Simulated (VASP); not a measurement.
# CdTe in VASP: notebook, part 2 of 2

VASP 6.6.1.

## 4. Single point, PBE+D3(BJ)

This run uses another cell than the first one.

INCAR reads:

```
SYSTEM = CdTe
ALGO     = Normal         ! electronic algorithm
DIPOL    = 0.5 0.5 0.500
EDIFF    = 1E-6           ! SCF threshold, eV
ENCUT    = 400            ! plane-wave cutoff, eV
GGA      = PE             ! functional
GGA_COMPAT= .False.      
IDIPOL   = 3            
ISIF     = 2              ! what is computed and relaxed
ISMEAR   = 0              ! smearing method
IVDW     = 12             ! dispersion correction
LASPH    = .True.         ! aspherical terms in the spheres
LCHARG   = .False.        ! write CHGCAR
LDIPOL   = .True.       
LREAL    = .False.        ! projectors in reciprocal space
LWAVE    = .False.        ! write WAVECAR
NBANDS   = 16             ! bands
NELM     = 120            ! most SCF steps
NELMDL   = -8           
PREC     = Accurate       ! precision mode
SIGMA    = 0.02           ! smearing width, eV
```

KPOINTS reads:

```
k-points
0
Gamma
  9 9 1
  0 0 0
```

POSCAR reads:

```
CdTe
1.0
    4.3290000000      0.0000000000      0.0000000000
   -2.1645000000      3.7490239730      0.0000000000
    0.0000000000      0.0000000000     28.0000000000
Cd Te
1 1
Direct
    0.3333333333      0.6666666667      0.5051071429
    0.6666666667      0.3333333333      0.4948928571
```

Potentials or basis: VASP PAW PBE potentials, release 64 (Cd, Te).

Command:

```console
cat potpaw_PBE.64/Cd/POTCAR potpaw_PBE.64/Te/POTCAR > POTCAR
mpirun -np 1 vasp_std > vasp.out
```

OUTCAR:

```text
SYSTEM = CdTe
   EDIFF = 1E-6
   ENCUT = 400
   GGA = PE
   ISIF = 2
   ISMEAR = 0
   IVDW = 12
   LASPH = .True.
   LREAL = .False.
   NELM = 120
   NELMDL = -8
   PREC = Accurate
 IVDW          = 12

 ion  position               nearest neighbor table
   1  0.333  0.667  0.505-   2 2.52   2 2.52   2 2.52
   2  0.667  0.333  0.495-   1 2.52   1 2.52   1 2.52

  LATTYP: Found a hexagonal cell.
 ALAT       =     4.3290000000
 C/A-ratio  =     6.4680064680

  Lattice vectors:

 A1 = (   4.3290000000,   0.0000000000,   0.0000000000)
 A2 = (  -2.1645000000,   3.7490239730,   0.0000000000)
 A3 = (   0.0000000000,   0.0000000000,  28.0000000000)

Analysis of symmetry for initial positions (statically):
=====================================================================
 Subroutine PRICEL returns:
 Original cell was already a primitive cell.

 Routine SETGRP: Setting up the symmetry group for a
 hexagonal supercell.

 Subroutine GETGRP returns: Found  6 space group operations
 (whereof  6 operations were pure point group operations)
 out of a pool of 24 trial point group operations.

The static configuration has the point symmetry C_3v.

Analysis of symmetry for dynamics (positions and initial velocities):
=====================================================================
 Subroutine PRICEL returns:
 Original cell was already a primitive cell.

 Routine SETGRP: Setting up the symmetry group for a
 hexagonal supercell.

 Subroutine GETGRP returns: Found  6 space group operations
 (whereof  6 operations were pure point group operations)
 out of a pool of 24 trial point group operations.

The dynamic configuration has the point symmetry C_3v.

 Subroutine INISYM returns: Found  6 space group operations
 (whereof  6 operations are pure point group operations),
 and found     1 'primitive' translations

[... 103 lines left out ...]
  Fermi-wavevector in a.u.,A,eV,Ry     =   0.558056  1.054573  4.237214  0.311426
  Thomas-Fermi vector in A             =   1.592916
   LORBIT       =      0    0 simple, 1 ext, 2 COOP (PROOUT), +10 PAW based schemes
   GGA     = PE    functional components
   LHFCALC =     F    Hartree Fock is set to
   AEXX    =    0.0000 exact exchange contribution
   IVDW    =    12    specifies the selected vdW correction
   LEPSILON=     F    determine dielectric tensor
   LRPA    =     F    only Hartree local field effects (RPA)
 non-spin polarized calculation
 Gauss-broadening in eV      SIGMA  =   0.02
  energy-cutoff  :      400.00
  volume of cell :      454.43
 maximum number of plane-waves:      8293
   NGX = 15   NGY = 15   NGZ = 91

 dipolmoment           0.000000      0.000000      0.000000 electrons x Angstroem

 number of electron      17.9999997 magnetization

 dipolmoment           0.000000      0.000000     -0.038887 electrons x Angstroem

 Free energy of the ion-electron system (eV)
  ---------------------------------------------------
  ext. energy  EPLUGINS =         0.00000000
  ---------------------------------------------------
  free energy    TOTEN  =        -3.58514585 eV

  energy without entropy =       -3.58514585  energy(sigma->0) =       -3.58514585

 E-fermi :  -3.7799     XC(G=0):  -1.6111

 val. band max:       -3.8757707588   @ k =   0.0000   0.0000   0.0000
 cond. band min:      -2.0201443916   @ k =   0.0000   0.0000   0.0000
 fundamental gap:      1.8556263673
 Fermi energy:        -3.7798640935

 k-point     1 :       0.0000    0.0000    0.0000
  band No.  band energies     occupation
      1     -15.6740      2.00000
      2     -12.9809      2.00000
      3     -12.9809      2.00000
      4     -12.3329      2.00000
      5     -12.3329      2.00000
      6     -11.9451      2.00000
[... 205 lines left out ...]
      3     -12.5510      2.00000
      4     -12.4357      2.00000
      5     -12.3761      2.00000
      6     -11.4894      2.00000
[... 8 lines left out ...]
     15       3.9654      0.00000
     16       4.2743      0.00000

------------------------ aborting loop because EDIFF is reached ----------------------------------------

 vacuum level on the upper side and lower side of the slab       (xc-potential included)        -0.219         0.206

 Edisp (eV)   -0.36902

 E8    (eV) :    -0.1788

  FORCE on cell =-STRESS in cart. coord.  units (eV):
  Direction    XX          YY          ZZ          XY          YZ          ZX
  --------------------------------------------------------------------------------------
  -------------------------------------------------------------------------------------
  Total       8.09998     8.09998     0.04752     0.00000    -0.00000    -0.00000
  in kB      28.55820    28.55820     0.16754     0.00000    -0.00000    -0.00000
  external pressure =       19.09 kB  Pullay stress =        0.00 kB

 VOLUME and BASIS-vectors are now :
 -----------------------------------------------------------------------------
  energy-cutoff  :      400.00
  volume of cell :      454.43
      direct lattice vectors                 reciprocal lattice vectors
     4.329000000  0.000000000  0.000000000     0.231000231  0.133368046  0.000000000
    -2.164500000  3.749023973  0.000000000     0.000000000  0.266736091  0.000000000
     0.000000000  0.000000000 28.000000000     0.000000000  0.000000000  0.035714286

 POSITION                                       TOTAL-FORCE (eV/Angst)
 -----------------------------------------------------------------------------------
     -0.00000      2.49935     14.14300         0.000000     -0.000000      0.623047
      2.16450      1.24967     13.85700        -0.000000      0.000000     -0.623047
 -----------------------------------------------------------------------------------
    total drift:                               -0.000001      0.000001     -0.000011

  FREE ENERGIE OF THE ION-ELECTRON SYSTEM (eV)
  ---------------------------------------------------
  free  energy   TOTEN  =        -3.9541699538 eV

  energy  without entropy=       -3.9541699538  energy(sigma->0) =       -3.95416995

 vacuum level on the upper side and lower side of the slab         0.868         1.302
```

stdout:

```text
POSCAR found type information on POSCAR CdTe
 POSCAR found :  2 types and       2 ions
 scaLAPACK will be used
 LDA part: xc-table for (Slater+PW92), standard interpolation
 POSCAR, INCAR and KPOINTS ok, starting setup
 FFT: planning ... GRIDC
 FFT: planning ... GRID_SOFT
 FFT: planning ... GRID
 WAVECAR not read
 entering main loop
```

Wall time 60 s (1 thread of Intel Xeon 8481C, shared host); peak memory 0.38 GiB.

What came out:

| Property | Result |
| --- | --- |
| Free energy | -3.9542 eV |
| Largest force | 0.623 eV/Å |
| Band gap on the k mesh | 1.86 eV |
| Dispersion energy per atom | -0.185 eV |

Forces in eV/Å, atoms in the order of the input:
```
Cd   0.000  0.000  0.623
Te   0.000  0.000 -0.623
```

Caveat: spin-orbit coupling is left out, which moves the levels of the heavy elements.

## 5. Single point, PBE+D3(BJ)

This run uses another cell than the first one.

INCAR reads:

```
SYSTEM = CdTe
PREC = Accurate
ENCUT = 400
EDIFF = 1E-6
ISMEAR = 0
SIGMA = 0.02
LREAL = .FALSE.
LASPH = .TRUE.
NELM = 120
ALGO = Normal
ISIF = 2
LWAVE = .FALSE.
LCHARG = .FALSE.
LDIPOL = .TRUE.
IDIPOL = 3
DIPOL = 0.5 0.5 0.500
GGA = PE
IVDW = 12
NBANDS = 16
GGA_COMPAT = .FALSE.
NELMDL = -8
```

KPOINTS reads:

```
Automatic mesh
0
G
  9 9 1
  0 0 0
```

POSCAR reads:

```
CdTe
1.0
    4.6900000000      0.0000000000      0.0000000000
   -2.3450000000      4.0616591438      0.0000000000
    0.0000000000      0.0000000000     28.0000000000
Cd Te
1 1
Direct
    0.3333333333      0.6666666667      0.5101964286
    0.6666666667      0.3333333333      0.4898035714
```

Command:

```console
cat potpaw_PBE.64/Cd/POTCAR potpaw_PBE.64/Te/POTCAR > POTCAR
mpirun -np 1 vasp_std > vasp.out
```

Run time: 87 s. Hardware: 1 thread of Intel Xeon 8481C, shared host; peak memory 0.49 GiB.

Results (log left out):

```yaml
Free_energy: -4.6128 eV
Largest_force: 0.048 eV/Å
Band_gap_on_the_k_mesh: 1.28 eV
Dispersion_energy_per_atom: -0.150 eV
```

Forces in eV/Å, atoms in the order of the input:
```
Cd   0.000  0.000 -0.048
Te   0.000  0.000  0.048
```

Levels at points of the mesh, in eV from the valence-band top:
```tsv
k point	band 7	band 8	band 9	band 10	band 11	band 12
(0.00, 0.00, 0.00)	-1.37	0.00	0.00	1.28	3.98	5.02
```

Caveat: spin-orbit coupling is left out, which moves the levels of the heavy elements.

## 6. Summary

```csv
cell,gap on the mesh (eV),largest force (eV/Å)
"a = 4.509, b = 4.509, c = 28.000 Å, angles 90.0, 90.0, 120.0°, 2 atoms, atomic positions A",1.45,0.55
"a = 4.870, b = 4.870, c = 28.000 Å, angles 90.0, 90.0, 120.0°, 2 atoms, atomic positions B",1.02,0.23
"a = 4.329, b = 4.329, c = 28.000 Å, angles 90.0, 90.0, 120.0°, 2 atoms, atomic positions C",1.86,0.62
"a = 4.690, b = 4.690, c = 28.000 Å, angles 90.0, 90.0, 120.0°, 2 atoms, atomic positions B",1.28,0.05
```

Alike in all rows: task single point; level PBE+D3(BJ); potentials or basis VASP PAW PBE potentials, release 64 (Cd, Te); no spin polarisation; k mesh 9 × 9 × 1; cutoff (eV) 400; smearing gaussian 0.02 eV.

Caveats: spin-orbit coupling is left out, which moves the levels of the heavy elements.

Absolute energies hang on the potentials; compare differences alone.
